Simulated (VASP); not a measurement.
# Ta4N3 (Pm) in VASP: single point with PBEsol

Aim: the single point of Ta4N3 with PBEsol.

Program: VASP 6.6.1. These are calculated values, not measurements. Logs are shortened: lines on timing, memory, paths and dates and some standing lists are left out, and cuts for length are marked.

## (1) The cell of the first run

The structure is monoclinic, space group Pm (No. 6). Conventional cell: a = 4.357 Å, b = 4.357 Å, c = 8.645 Å, α = 90.00°, β = 98.70°, γ = 90.00°. Within 2.8 Å of Ta (site symmetry m) lie 4 N at 2.14 to 2.18 Å. Within 2.8 Å of Ta (site symmetry m) lie 4 N at 2.14 to 2.50 Å and 1 Ta at 2.39 Å. Ta (site symmetry m) has 5 N at 2.18 to 2.23 Å and 1 Ta at 2.22 Å within 2.9 Å. Ta (site symmetry m) has 5 N at 2.18 to 2.23 Å and 12 Ta at 2.99 to 3.12 Å within 3.2 Å. Ta (site symmetry m) has 4 N at 2.14 to 2.50 Å and 1 Ta at 2.22 Å within 2.8 Å. Ta (site symmetry m) has 4 N at 2.14 to 2.18 Å within 2.8 Å. Ta (site symmetry m) has 5 N at 2.18 to 2.58 Å and 9 Ta at 2.39 to 3.09 Å within 3.1 Å. Within 3.2 Å of Ta (site symmetry m) lie 5 N at 2.18 to 2.23 Å and 12 Ta at 2.99 to 3.12 Å.

## (2) Single point, PBEsol (the part above a cut slid along it)

The input, INCAR:

```
ALGO = Normal
EDIFF = 1E-6
ENCUT = 520
GGA = PS
ISIF = 2
ISMEAR = 0
LASPH = True
LCHARG = False
LREAL = False
LWAVE = False
NBANDS = 72
NELM = 80
PREC = Accurate
SIGMA = 0.15
```

The input, KPOINTS:

```
k-points
0
Gamma
  9 9 5
```

The input, POSCAR:

```
Ta4N3
1.0
   -4.3571443853      0.0000000000      0.0000000000
    0.0000000000     -4.3571443853      0.0000000000
   -1.3071433156      0.0000000000      8.5453519637
Ta N
8 6
Direct
    0.3141200000      0.0000000000      0.6196000000
   -0.0358800000      0.5000000000      0.1196000000
   -0.2641061233      0.0000000000      0.8803537444
    0.3858938767      0.5000000000      0.3803537444
    0.4641200000      0.0000000000      0.1196000000
   -0.1858800000      0.5000000000      0.6196000000
    0.2423461233      0.5000000000      0.8588462556
    0.8923461233      1.0000000000      0.3588462556
    0.3891200000      1.0000000000      0.3696000000
   -0.2608800000      0.5000000000      0.8696000000
   -0.1858800000      0.0000000000      0.6196000000
    0.4641200000      0.5000000000      0.1196000000
    0.8891200000      0.5000000000      0.3696000000
    0.2391200000      0.0000000000      0.8696000000
```

Potentials or basis: VASP PAW PBE potentials, release 64 (Ta_pv, N).

Started as:

```console
cat potpaw_PBE.64/Ta_pv/POTCAR potpaw_PBE.64/N/POTCAR > POTCAR
mpirun -np 1 vasp_std > vasp.out
```

OUTCAR:

```text
EDIFF = 1E-6
   ENCUT = 520
   GGA = PS
   ISIF = 2
   ISMEAR = 0
   LASPH = True
   LREAL = False
   NELM = 80
   PREC = Accurate

 ion  position               nearest neighbor table
   1  0.314  0.000  0.620-   9 2.14  14 2.14  11 2.18  11 2.18   4 2.99   4 2.99   7 2.99   7 2.99
                             6 3.08   6 3.08   6 3.08   6 3.08   8 3.12   3 3.12   3 3.12   8 3.12
   2  0.964  0.500  0.120-  13 2.14  12 2.18  12 2.18   7 2.39  10 2.50   8 2.99   8 2.99   5 3.08
                             5 3.08   5 3.08   5 3.08   4 3.12   4 3.12   3 3.26   3 3.26
   3  0.736  0.000  0.880-  14 2.18  10 2.18  10 2.18  14 2.18   5 2.22  11 2.23   7 3.09   7 3.09
                             7 3.09   7 3.09   1 3.12   6 3.12   6 3.12   1 3.12   2 3.26   2 3.26
   4  0.386  0.500  0.380-  13 2.18   9 2.18   9 2.18  13 2.18  12 2.23   6 2.99   1 2.99   1 2.99
                             6 2.99   8 3.09   8 3.09   8 3.09   8 3.09   2 3.12   5 3.12   5 3.12
   5  0.464  0.000  0.120-   9 2.14  12 2.18  12 2.18   3 2.22  14 2.50   8 2.99   8 2.99   2 3.08
                             2 3.08   2 3.08   2 3.08   4 3.12   4 3.12   7 3.38   7 3.38
   6  0.814  0.500  0.620-  10 2.14  13 2.14  11 2.18  11 2.18   4 2.99   7 2.99   4 2.99   7 2.99
                             1 3.08   1 3.08   1 3.08   1 3.08   3 3.12   8 3.12   3 3.12   8 3.12
   7  0.242  0.500  0.859-  10 2.18  14 2.18  14 2.18  10 2.18   2 2.39  12 2.58   6 2.99   1 2.99
                             1 2.99   6 2.99   3 3.09   3 3.09   3 3.09   3 3.09   5 3.38   5 3.38
   8  0.892  0.000  0.359-   9 2.18  13 2.18  13 2.18   9 2.18  11 2.23   5 2.99   2 2.99   2 2.99
                             5 2.99   4 3.09   4 3.09   4 3.09   4 3.09   1 3.12   6 3.12   6 3.12
   9  0.389  0.000  0.370-   1 2.14   5 2.14   8 2.18   4 2.18   4 2.18   8 2.18
  10  0.739  0.500  0.870-   6 2.14   7 2.18   3 2.18   3 2.18   7 2.18   2 2.50
  11  0.814  0.000  0.620-   1 2.18   6 2.18   6 2.18   1 2.18   3 2.23   8 2.23
  12  0.464  0.500  0.120-   2 2.18   5 2.18   5 2.18   2 2.18   4 2.23   7 2.58
  13  0.889  0.500  0.370-   2 2.14   6 2.14   4 2.18   8 2.18   8 2.18   4 2.18
  14  0.239  0.000  0.870-   1 2.14   3 2.18   7 2.18   7 2.18   3 2.18   5 2.50

  LATTYP: Found a simple monoclinic cell.
 ALAT       =     4.3571443853
 B/A-ratio  =     1.0000000000
 C/A-ratio  =     1.9840397736
 COS(beta)  =    -0.1512066462

  Lattice vectors:

 A1 = (  -4.3571443853,   0.0000000000,   0.0000000000)
 A2 = (   0.0000000000,   4.3571443853,   0.0000000000)
 A3 = (   1.3071433156,   0.0000000000,  -8.5453519637)

Analysis of symmetry for initial positions (statically):
=====================================================================
 Subroutine PRICEL returns:
 Original cell was already a primitive cell.

 Routine SETGRP: Setting up the symmetry group for a
[... 165 lines left out ...]
  volume/ion in A,a.u.               =      11.59        78.20
  Fermi-wavevector in a.u.,A,eV,Ry     =   1.472282  2.782209 29.492166  2.167613
  Thomas-Fermi vector in A             =   2.587315
   LORBIT       =      0    0 simple, 1 ext, 2 COOP (PROOUT), +10 PAW based schemes
   GGA     = PS    functional components
   LHFCALC =     F    Hartree Fock is set to
   AEXX    =    0.0000 exact exchange contribution
   IVDW    =     0    specifies the selected vdW correction
   LEPSILON=     F    determine dielectric tensor
   LRPA    =     F    only Hartree local field effects (RPA)
 non-spin polarized calculation
 Gauss-broadening in eV      SIGMA  =   0.15
  energy-cutoff  :      520.00
  volume of cell :      162.23
 maximum number of plane-waves:      4404
   NGX = 17   NGY = 17   NGZ = 33

 number of electron     118.0000021 magnetization

 Free energy of the ion-electron system (eV)
  ---------------------------------------------------
  ext. energy  EPLUGINS =         0.00000000
  ---------------------------------------------------
  free energy    TOTEN  =      -160.43700491 eV

  energy without entropy =     -160.36525493  energy(sigma->0) =     -160.40112992

 E-fermi :   8.0591     XC(G=0): -13.4161

 val. band max:        8.0571007733   @ k =   0.2222   0.3333   0.0000
 cond. band min:       8.0592706369   @ k =   0.2222   0.1111   0.0000
 fundamental gap:      0.0021698636
 Fermi energy:         8.0590967619

 k-point     1 :       0.0000    0.0000    0.0000
  band No.  band energies     occupation
      1     -28.3764      2.00000
      2     -27.8293      2.00000
      3     -27.6123      2.00000
      4     -27.6020      2.00000
      5     -27.3062      2.00000
      6     -27.2907      2.00000
[... 1765 lines left out ...]
     70      10.8994      0.00000
     71      11.0646      0.00000

 [... further k-points ...]

 [bands above 71 left out]

------------------------ aborting loop because EDIFF is reached ----------------------------------------

  FORCE on cell =-STRESS in cart. coord.  units (eV):
  Direction    XX          YY          ZZ          XY          YZ          ZX
  --------------------------------------------------------------------------------------
  -------------------------------------------------------------------------------------
  Total       -0.0474677     -1.4297332     32.8277533      0.0000000      0.0000000     17.9954784
  in kB       -0.4687860    -14.1199032    324.2036388      0.0000000      0.0000000    177.7215621
  external PRESSURE =     103.2049832 kB  Pullay stress =       0.0000000 kB

 VOLUME and BASIS-vectors are now :
 -----------------------------------------------------------------------------
  energy-cutoff  :      520.00
  volume of cell :      162.23
      direct lattice vectors                 reciprocal lattice vectors
    -4.357144385  0.000000000  0.000000000    -0.229508116  0.000000000 -0.035106804
     0.000000000 -4.357144385  0.000000000     0.000000000 -0.229508116  0.000000000
    -1.307143316  0.000000000  8.545351964     0.000000000  0.000000000  0.117022681

 POSITION                                       TOTAL-FORCE (eV/Angst)
 -----------------------------------------------------------------------------------
     -2.17857      0.00000      5.29470        -0.231411      0.000000      0.194067
     -4.35714     -2.17857      1.02202         3.866760      0.000000      4.112912
     -4.35714      0.00000      7.52293        -5.062952      0.000000     -7.639721
     -2.17857     -2.17857      3.25026         0.310792      0.000000     -0.151119
     -2.17857      0.00000      1.02202         5.071887      0.000000      6.759998
     -4.35714     -2.17857      5.29470         0.156968      0.000000     -0.075530
     -2.17857     -2.17857      7.33914        -2.861938      0.000000     -3.445913
     -4.35714      0.00000      3.06647         0.140439      0.000000     -0.266081
     -2.17857      0.00000      3.15836        -0.412265      0.000000      0.145023
     -4.35714     -2.17857      7.43104        -1.069969      0.000000     -1.372339
     -4.35714      0.00000      5.29470         0.186530      0.000000     -0.715377
     -2.17857     -2.17857      1.02202         1.041399      0.000000      1.967548
     -4.35714     -2.17857      3.15836        -0.409165      0.000000     -0.168165
     -2.17857      0.00000      7.43104        -0.727074      0.000000      0.654697
 -----------------------------------------------------------------------------------
    total drift:                               -0.000235     -0.000000      0.000451

  FREE ENERGIE OF THE ION-ELECTRON SYSTEM (eV)
  ---------------------------------------------------
  free  energy   TOTEN  =      -160.4370049061 eV

  energy  without entropy=     -160.3652549271  energy(sigma->0) =     -160.40112992
```

stdout:

```text
POSCAR found type information on POSCAR TaN
 POSCAR found :  2 types and      14 ions
 scaLAPACK will be used
 -----------------------------------------------------------------------------
|                                                                             |
|                                                                             |
|     You enforced a specific xc type in the INCAR file but a different       |
|     I HOPE YOU KNOW WHAT YOU ARE DOING!                                     |
|                                                                             |
 -----------------------------------------------------------------------------

 LDA part: xc-table for (Slater+PW92), standard interpolation
 POSCAR, INCAR and KPOINTS ok, starting setup
 FFT: planning ... GRIDC
 FFT: planning ... GRID_SOFT
 FFT: planning ... GRID
 WAVECAR not read
 entering main loop
```

It took 12 min on 1 thread of Intel Xeon 6975P-C (Granite Rapids), shared host; peak memory 0.89 GiB.

Results:

```
Free energy            : -160.4370 eV
Pressure               : 10.3 GPa
Largest force          : 9.165 eV/Å
Band gap on the k mesh : zero (bands 59 and 60 overlap by 1.32 eV)
```

Forces in eV/Å, atoms in the order of the input:
```
Ta  -0.231  0.000  0.194
Ta   3.867  0.000  4.113
Ta  -5.063  0.000 -7.640
Ta   0.311  0.000 -0.151
Ta   5.072  0.000  6.760
Ta   0.157  0.000 -0.076
Ta  -2.862  0.000 -3.446
Ta   0.140  0.000 -0.266
N   -0.412  0.000  0.145
N   -1.070  0.000 -1.372
N    0.187  0.000 -0.715
N    1.041  0.000  1.968
N   -0.409  0.000 -0.168
N   -0.727  0.000  0.655
```

Caveat: the cell differs from its parent crystal (the part above a cut slid along it); the stress differs along the axes, from -1 to 32 GPa; the PAW data sets were made with another functional, which shifts forces and pressure a little; spin-orbit coupling is left out, which moves the levels of the heavy elements.
